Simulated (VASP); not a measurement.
Set up this calculation in VASP 6.6.1, as the native input.

| Item | Value |
| --- | --- |
| Task | single point |
| Functional | PBE |
| Potentials or basis | VASP PAW PBE potentials, release 64 (Ge_d, Cl) |
| Cutoff | 500 eV |
| k mesh | 6 × 6 × 6 |
| Occupations | gaussian, width 0.02 eV |
| Spin | collinear spin |
| Starting moments | [1.0, 1.0, 1.0] μB |
| Dipole correction | no |
| Further INCAR settings | ALGO = Normal; EDIFF = 1e-06; NBANDS = 25 |

The structure of GeCl2 lies in POSCAR:

```
GeCl2
1.0
    0.0000000000      3.2761877106      3.2761877106
    3.2761877106      0.0000000000      3.2761877106
    3.2761877106      3.2761877106      0.0000000000
Ge Cl
1 2
Direct
    0.0000000000      0.0000000000      0.0000000000
    0.2500000000      0.2500000000      0.2500000000
    0.7500000000      0.7500000000      0.7500000000
```

One way to write it, as run:

INCAR

```
SYSTEM = GeCl2
PREC = Accurate
ENCUT = 500
EDIFF = 1E-6
ISMEAR = 0
SIGMA = 0.02
LREAL = .False.
LASPH = .True.
NELM = 200
ALGO = Normal
ISIF = 2
LWAVE = .False.
LCHARG = .False.
ISPIN = 2
MAGMOM = 1 1 1
LORBIT = 11
GGA = PE
NBANDS = 25
GGA_COMPAT = .False.
```

KPOINTS

```
Automatic mesh
0
Gamma
  6 6 6
  0 0 0
```

Potentials or basis: VASP PAW PBE potentials, release 64 (Ge_d, Cl).

Launch:

```console
$ cat potpaw_PBE.64/Ge_d/POTCAR potpaw_PBE.64/Cl/POTCAR > POTCAR
$ mpirun -np 1 vasp_std > vasp.out
```

It gave:

```
Pressure                                              : 1.4 GPa
Band gap on the k mesh                                : 2.62 eV (least direct gap 3.17 eV)
Net moment                                            : 0.00 μB per cell
Valence electrons inside the program's atomic spheres : Ge 11.89; Cl 5.10
```

Run time: 62 s on 1 thread of AMD EPYC (Zen 3), with other jobs on the host, peak memory 0.22 GiB.
